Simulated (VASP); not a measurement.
# CuCl2 (Fm-3m) in VASP: notebook, part 2 of 2

VASP 6.6.1. The steps go on from the part before.

## (4) Single point, PBE+U, collinear spin, zero start

Contents of INCAR:

```
SYSTEM = CuCl2
PREC     = Accurate       ! precision mode
ENCUT    = 600            ! plane-wave cutoff, eV
EDIFF    = 1E-6           ! SCF threshold, eV
ISMEAR   = 0              ! smearing method
SIGMA    = 0.05           ! smearing width, eV
LREAL    = .False.        ! projectors in reciprocal space
LASPH    = .True.         ! aspherical terms in the spheres
NELM     = 200            ! most SCF steps
ALGO     = Normal         ! electronic algorithm
ISIF     = 2              ! what is computed and relaxed
LWAVE    = .False.        ! write WAVECAR
LCHARG   = .True.         ! write CHGCAR
ISPIN    = 2              ! spin polarisation
MAGMOM   = 0 0 0          ! initial moments
LORBIT   = 11             ! projections on sites
LMAXMIX  = 4              ! l up to which the mixer works
LDAU     = .True.         ! DFT+U
LDAUTYPE = 1            
LDAUL    = 2 -1           ! shell
LDAUU    = 6 0            ! U, eV
LDAUJ    = 0.7 0        
LDAUPRINT= 1            
GGA      = PE             ! functional
LELF     = .True.         ! ELF
LVHAR    = .True.       
NBANDS   = 24             ! bands
GGA_COMPAT= .False.
```

Contents of KPOINTS:

```
regular mesh
0
Gamma
  5 5 5
  0 0 0
```

Contents of POSCAR:

```
CuCl2
1.0
    0.0000000000      3.0438866400      3.0438866400
    3.0438866400      0.0000000000      3.0438866400
    3.0438866400      3.0438866400      0.0000000000
Cu Cl
1 2
Direct
    0.0000000000      0.0000000000      0.0000000000
    0.2500000000      0.2500000000      0.2500000000
    0.7500000000      0.7500000000      0.7500000000
```

Potentials or basis: VASP PAW PBE potentials, release 64 (Cu, Cl).

The run is started by

```bash
> cat potpaw_PBE.64/Cu/POTCAR potpaw_PBE.64/Cl/POTCAR > POTCAR
> mpirun -np 1 vasp_std > vasp.out
```

OUTCAR:

```text
SYSTEM = CuCl2
   PREC = Accurate
   ENCUT = 600
   EDIFF = 1E-6
   ISMEAR = 0
   LREAL = .False.
   LASPH = .True.
   NELM = 200
   ISIF = 2
   ISPIN = 2
   LORBIT = 11
   GGA = PE

 ion  position               nearest neighbor table
   1  0.000  0.000  0.000-   3 2.64   3 2.64   3 2.64   2 2.64   3 2.64   2 2.64   2 2.64   2 2.64

   2  0.250  0.250  0.250-   1 2.64   1 2.64   1 2.64   1 2.64
   3  0.750  0.750  0.750-   1 2.64   1 2.64   1 2.64   1 2.64

  LATTYP: Found a face centered cubic cell.
 ALAT       =     6.0877732800

  Lattice vectors:

 A1 = (   0.0000000000,   3.0438866400,   3.0438866400)
 A2 = (   3.0438866400,   0.0000000000,   3.0438866400)
 A3 = (   3.0438866400,   3.0438866400,   0.0000000000)

Analysis of symmetry for initial positions (statically):
=====================================================================
 Subroutine PRICEL returns:
 Original cell was already a primitive cell.

 Routine SETGRP: Setting up the symmetry group for a
 face centered cubic supercell.

 Subroutine GETGRP returns: Found 48 space group operations
 (whereof 48 operations were pure point group operations)
 out of a pool of 48 trial point group operations.

The static configuration has the point symmetry O_h .

Analysis of symmetry for dynamics (positions and initial velocities):
=====================================================================
 Subroutine PRICEL returns:
 Original cell was already a primitive cell.

 Routine SETGRP: Setting up the symmetry group for a
 face centered cubic supercell.

 Subroutine GETGRP returns: Found 48 space group operations
 (whereof 48 operations were pure point group operations)
 out of a pool of 48 trial point group operations.

The dynamic configuration has the point symmetry O_h .

Analysis of structural, dynamic, and magnetic symmetry:
=====================================================================
 Subroutine PRICEL returns:
 Original cell was already a primitive cell.

[... 178 lines left out ...]
  free energy    TOTEN  =        -5.86802001 eV

  energy without entropy =       -5.86567555  energy(sigma->0) =       -5.86684778

 E-fermi :   2.7719     XC(G=0):  -9.8187

 val. band max:        2.7457626029   @ k =   0.4000   0.4000   0.0000
 cond. band min:       2.9158131382   @ k =  -0.4000   0.4000   0.0000
 fundamental gap:      0.1700505353
 Fermi energy:         2.7718550355

 spin component 1

 k-point     1 :       0.0000    0.0000    0.0000
  band No.  band energies     occupation
      1     -12.6315      1.00000
      2     -10.2783      1.00000
      3      -1.2497      1.00000
      4      -1.2497      1.00000
      5      -1.2497      1.00000
      6       0.8695      1.00000
[... 259 lines left out ...]
     23      18.8061      0.00000
     24      18.9027      0.00000
 Fermi energy:         2.7718550355

 spin component 2

 k-point     1 :       0.0000    0.0000    0.0000
  band No.  band energies     occupation
      1     -12.6315      1.00000
      2     -10.2783      1.00000
      3      -1.2497      1.00000
      4      -1.2497      1.00000
      5      -1.2497      1.00000
      6       0.8696      1.00000
[... 259 lines left out ...]
     23      18.8061      0.00000
     24      18.9027      0.00000

------------------------ aborting loop because EDIFF is reached ----------------------------------------

  FORCE on cell =-STRESS in cart. coord.  units (eV):
  Direction    XX          YY          ZZ          XY          YZ          ZX
  --------------------------------------------------------------------------------------
  -------------------------------------------------------------------------------------
  Total        0.7918908      0.7918908      0.7918908     -0.0000000      0.0000000     -0.0000000
  in kB       22.4936786     22.4936786     22.4936786     -0.0000000      0.0000000     -0.0000000
  external PRESSURE =      22.4936786 kB  Pullay stress =       0.0000000 kB

 VOLUME and BASIS-vectors are now :
 -----------------------------------------------------------------------------
  energy-cutoff  :      600.00
  volume of cell :       56.40
      direct lattice vectors                 reciprocal lattice vectors
     0.000000000  3.043886640  3.043886640    -0.164263673  0.164263673  0.164263673
     3.043886640  0.000000000  3.043886640     0.164263673 -0.164263673  0.164263673
     3.043886640  3.043886640  0.000000000     0.164263673  0.164263673 -0.164263673

 POSITION                                       TOTAL-FORCE (eV/Angst)
 -----------------------------------------------------------------------------------
      0.00000      0.00000      0.00000         0.000000      0.000000      0.000000
      1.52194      1.52194      1.52194         0.000000      0.000000      0.000000
      4.56583      4.56583      4.56583        -0.000000     -0.000000     -0.000000
 -----------------------------------------------------------------------------------
    total drift:                               -0.000000      0.000000      0.000000

  FREE ENERGIE OF THE ION-ELECTRON SYSTEM (eV)
  ---------------------------------------------------
  free  energy   TOTEN  =        -5.8680200066 eV

  energy  without entropy=       -5.8656755472  energy(sigma->0) =       -5.86684778

 total charge

# of ion       s       p       d       tot
------------------------------------------
    1        0.203   0.173   9.428   9.804
    2        1.623   3.419   0.000   5.042
    3        1.623   3.419   0.000   5.042
--------------------------------------------------
tot          3.450   7.010   9.428  19.888

 magnetization (x)

# of ion       s       p       d       tot
------------------------------------------
    1        0.000   0.000   0.000   0.000
    2        0.000  -0.000   0.000  -0.000
    3        0.000  -0.000   0.000  -0.000
--------------------------------------------------
tot          0.000  -0.000   0.000  -0.000
```

OSZICAR:

```text
N       E                     dE             d eps       ncg     rms          rms(c)
DAV:   1     0.214537231002E+03    0.21454E+03   -0.12212E+04   984   0.132E+03
DAV:   2     0.189119832357E+02   -0.19563E+03   -0.17903E+03  1080   0.327E+02
DAV:   3    -0.542680401201E+01   -0.24339E+02   -0.23709E+02  1232   0.102E+02
DAV:   4    -0.623775523808E+01   -0.81095E+00   -0.80577E+00  1120   0.180E+01
DAV:   5    -0.626329701504E+01   -0.25542E-01   -0.25535E-01  1440   0.352E+00    0.868E+00
DAV:   6    -0.654411784022E+01   -0.28082E+00   -0.69047E+00  1168   0.624E+01    0.700E+00
DAV:   7    -0.586252614367E+01    0.68159E+00   -0.18288E+00  1184   0.455E+01    0.346E+00
DAV:   8    -0.588174544857E+01   -0.19219E-01   -0.25079E-01  1328   0.122E+01    0.149E+00
DAV:   9    -0.587131501594E+01    0.10430E-01   -0.12133E-01  1248   0.101E+01    0.464E-01
DAV:  10    -0.586835141845E+01    0.29636E-02   -0.10554E-02  1504   0.248E+00    0.176E-01
DAV:  11    -0.586797597810E+01    0.37544E-03   -0.26283E-03  1408   0.154E+00    0.838E-02
DAV:  12    -0.586804787227E+01   -0.71894E-04   -0.85917E-04  1272   0.222E-01    0.812E-02
DAV:  13    -0.586802947325E+01    0.18399E-04   -0.27836E-05  1536   0.967E-02    0.614E-02
DAV:  14    -0.586802303613E+01    0.64371E-05   -0.10797E-05  1504   0.415E-02    0.363E-02
DAV:  15    -0.586801979499E+01    0.32411E-05   -0.36192E-06  1176   0.571E-02    0.165E-02
DAV:  16    -0.586802000665E+01   -0.21166E-06   -0.42048E-06  1256   0.255E-02
   1 F= -.58680200E+01 E0= -.58668478E+01  d E =-.234446E-02  mag=    -0.0000
```

It took 50 s on 1 thread of Intel Xeon 6975P-C, shared host; peak memory 0.24 GiB.

What came out:

| Quantity | Value |
| --- | --- |
| Free energy | -5.8680 eV |
| Pressure | 2.2 GPa |
| Net moment | 0.00 μB per cell |
| Valence electrons inside the program's atomic spheres | Cu 9.80; Cl 5.04 |

Eigenvalues of the final occupation matrices:
```csv
site,spin,trace,eigenvalues
site 1 d,1,4.72,0.94 0.94 0.94 0.96 0.96
site 1 d,2,4.72,0.94 0.94 0.94 0.96 0.96
```
